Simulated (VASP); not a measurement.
# SiC in VASP: notebook, part 2 of 2

VASP 6.6.1.

### 3 Single point, PBE+D3(BJ) (layers slid over each other)

INCAR reads:

```
SYSTEM = SiC
PREC = Accurate ; ENCUT = 520
EDIFF = 1E-6 ; ISMEAR = 0
SIGMA = 0.05 ; LREAL = .False.
LASPH = .True. ; NELM = 120
ALGO = Normal ; ISIF = 2
LWAVE = .False. ; LCHARG = .False.
LDIPOL = .True. ; IDIPOL = 3
DIPOL = 0.5 0.5 0.356 ; GGA = PE
IVDW = 12 ; NBANDS = 16
GGA_COMPAT = .False. ; NELMDL = -8
```

KPOINTS reads:

```
regular mesh
0
Gamma
  9 9 1
  0 0 0
```

POSCAR reads:

```
SiC
1.0
    3.0912139046      0.0000000000      0.0000000000
   -1.5456069523      2.6770697699      0.0000000000
    0.0000000000      0.0000000000     17.5000000000
C Si
2 2
Direct
    0.3333333333      0.6666666667      0.2571428571
    1.0000000000      1.0000000000      0.4548571429
    0.6666666667      0.3333333333      0.2571428571
    0.6666666667      1.3333333333      0.4548571429
```

Potentials or basis: VASP PAW PBE potentials, release 64 (C, Si).

Launch:

```sh
cat potpaw_PBE.64/C/POTCAR potpaw_PBE.64/Si/POTCAR > POTCAR
mpirun -np 1 vasp_std > vasp.out
```

OUTCAR:

```text
SYSTEM = SiC
   PREC = Accurate
   ENCUT = 520
   EDIFF = 1E-6
   ISMEAR = 0
   LREAL = .False.
   LASPH = .True.
   NELM = 120
   ISIF = 2
   GGA = PE
   IVDW = 12
   NELMDL = -8
 IVDW          = 12

 ion  position               nearest neighbor table
   1  0.333  0.667  0.257-   3 1.78   3 1.78   3 1.78
   2  0.000  0.000  0.455-   4 1.78   4 1.78   4 1.78
   3  0.667  0.333  0.257-   1 1.78   1 1.78   1 1.78
   4  0.667  0.333  0.455-   2 1.78   2 1.78   2 1.78

  LATTYP: Found a hexagonal cell.
 ALAT       =     3.0912139046
 C/A-ratio  =     5.6612064193

  Lattice vectors:

 A1 = (   3.0912139046,   0.0000000000,   0.0000000000)
 A2 = (  -1.5456069523,   2.6770697699,   0.0000000000)
 A3 = (   0.0000000000,   0.0000000000,  17.5000000000)

Analysis of symmetry for initial positions (statically):
=====================================================================
 Subroutine PRICEL returns:
 Original cell was already a primitive cell.

 Routine SETGRP: Setting up the symmetry group for a
 hexagonal supercell.

 Subroutine GETGRP returns: Found 12 space group operations
 (whereof  6 operations were pure point group operations)
 out of a pool of 24 trial point group operations.

The static configuration has the point symmetry C_3v.
 The point group associated with its full space group is D_3d.

Analysis of symmetry for dynamics (positions and initial velocities):
=====================================================================
 Subroutine PRICEL returns:
 Original cell was already a primitive cell.

 Routine SETGRP: Setting up the symmetry group for a
 hexagonal supercell.

 Subroutine GETGRP returns: Found 12 space group operations
 (whereof  6 operations were pure point group operations)
 out of a pool of 24 trial point group operations.

The dynamic configuration has the point symmetry C_3v.
 The point group associated with its full space group is D_3d.

[... 116 lines left out ...]
   AEXX    =    0.0000 exact exchange contribution
   IVDW    =    12    specifies the selected vdW correction
   LEPSILON=     F    determine dielectric tensor
   LRPA    =     F    only Hartree local field effects (RPA)
 non-spin polarized calculation
 Gauss-broadening in eV      SIGMA  =   0.05
  energy-cutoff  :      520.00
  volume of cell :      144.82
 maximum number of plane-waves:      3928
 NGX is ok and might be reduce to    24
   NGX = 11   NGY = 11   NGZ = 65

 dipolmoment           0.000000      0.000000      0.000179 electrons x Angstroem

 number of electron      16.0000000 magnetization

 dipolmoment           0.000000      0.000000     -0.000001 electrons x Angstroem

 Free energy of the ion-electron system (eV)
  ---------------------------------------------------
  ext. energy  EPLUGINS =         0.00000000
  ---------------------------------------------------
  free energy    TOTEN  =       -28.08880046 eV

  energy without entropy =      -28.08880046  energy(sigma->0) =      -28.08880046

 E-fermi :  -1.0886     XC(G=0):  -4.3949

 val. band max:       -1.3301345890   @ k =   0.3333   0.3333   0.0000
 cond. band min:       0.2503334818   @ k =   0.3333   0.3333   0.0000
 fundamental gap:      1.5804680708
 Fermi energy:        -1.0886407777

 k-point     1 :       0.0000    0.0000    0.0000
  band No.  band energies     occupation
      1     -15.1298      2.00000
      2     -14.8615      2.00000
      3      -5.8300      2.00000
      4      -4.2731      2.00000
      5      -2.6157      2.00000
      6      -2.6157      2.00000
[... 205 lines left out ...]
      3      -8.7147      2.00000
      4      -8.4005      2.00000
      5      -6.9485      2.00000
      6      -6.9485      2.00000
[... 8 lines left out ...]
     15       7.5914      0.00000
     16       7.5914      0.00000

------------------------ aborting loop because EDIFF is reached ----------------------------------------

 vacuum level on the upper side and lower side of the slab       (xc-potential included)        -0.134        -0.136

 Edisp (eV)   -0.70201

 E8    (eV) :    -0.2707

  FORCE on cell =-STRESS in cart. coord.  units (eV):
  Direction    XX          YY          ZZ          XY          YZ          ZX
  --------------------------------------------------------------------------------------
  -------------------------------------------------------------------------------------
  Total      -0.15635    -0.15635    -0.06666     0.00000    -0.00000     0.00000
  in kB      -1.72978    -1.72978    -0.73748     0.00000    -0.00000     0.00000
  external pressure =       -1.40 kB  Pullay stress =        0.00 kB

 VOLUME and BASIS-vectors are now :
 -----------------------------------------------------------------------------
  energy-cutoff  :      520.00
  volume of cell :      144.82
      direct lattice vectors                 reciprocal lattice vectors
     3.091213905  0.000000000  0.000000000     0.323497510  0.186771374  0.000000000
    -1.545606952  2.677069770  0.000000000     0.000000000  0.373542749  0.000000000
     0.000000000  0.000000000 17.500000000     0.000000000  0.000000000  0.057142857

 POSITION                                       TOTAL-FORCE (eV/Angst)
 -----------------------------------------------------------------------------------
     -0.00000      1.78471      4.50000        -0.000000     -0.000000     -0.107247
      0.00000      0.00000      7.96000         0.000000      0.000000      0.107247
      1.54561      0.89236      4.50000        -0.000000     -0.000000      0.120432
      1.54561      0.89236      7.96000         0.000000      0.000000     -0.120432
 -----------------------------------------------------------------------------------
    total drift:                                0.000000     -0.000000     -0.000025

  FREE ENERGIE OF THE ION-ELECTRON SYSTEM (eV)
  ---------------------------------------------------
  free  energy   TOTEN  =       -28.7908115992 eV

  energy  without entropy=      -28.7908115992  energy(sigma->0) =      -28.79081160

 vacuum level on the upper side and lower side of the slab         3.698         3.697
```

OSZICAR:

```text
N       E                     dE             d eps       ncg     rms          rms(c)
DAV:   1     0.801607363688E+02    0.80161E+02   -0.57966E+03   384   0.764E+02
DAV:   2    -0.225894540339E+02   -0.10275E+03   -0.92799E+02   568   0.158E+02
DAV:   3    -0.331733459807E+02   -0.10584E+02   -0.10438E+02   560   0.528E+01
[... 16 lines left out ...]
DAV:  20    -0.280887589105E+02   -0.17227E-03   -0.14690E-05   488   0.132E-02    0.237E-03
DAV:  21    -0.280887886193E+02   -0.29709E-04   -0.21583E-06   472   0.562E-03    0.150E-03
DAV:  22    -0.280887953328E+02   -0.67135E-05   -0.22472E-07   360   0.203E-03    0.613E-04
DAV:  23    -0.280887997402E+02   -0.44075E-05   -0.24676E-07   344   0.143E-03    0.279E-04
DAV:  24    -0.280888004567E+02   -0.71643E-06   -0.54491E-08   416   0.683E-04
   1 F= -.28790812E+02 E0= -.28790812E+02  d E =-.102958E-12
```

Wall time 55 s (1 thread of Intel Xeon 8481C, shared host); peak memory 0.27 GiB.

Results:

- Free energy: -28.7908 eV
- Largest force: 0.120 eV/Å
- Band gap on the k mesh: 1.58 eV
- Dispersion energy per atom: -0.176 eV

Forces in eV/Å, atoms in the order of the input:
```
C    0.000  0.000 -0.107
C    0.000  0.000  0.107
Si   0.000  0.000  0.120
Si   0.000  0.000 -0.120
```

Caveat: the cell differs from its parent crystal (layers slid over each other).
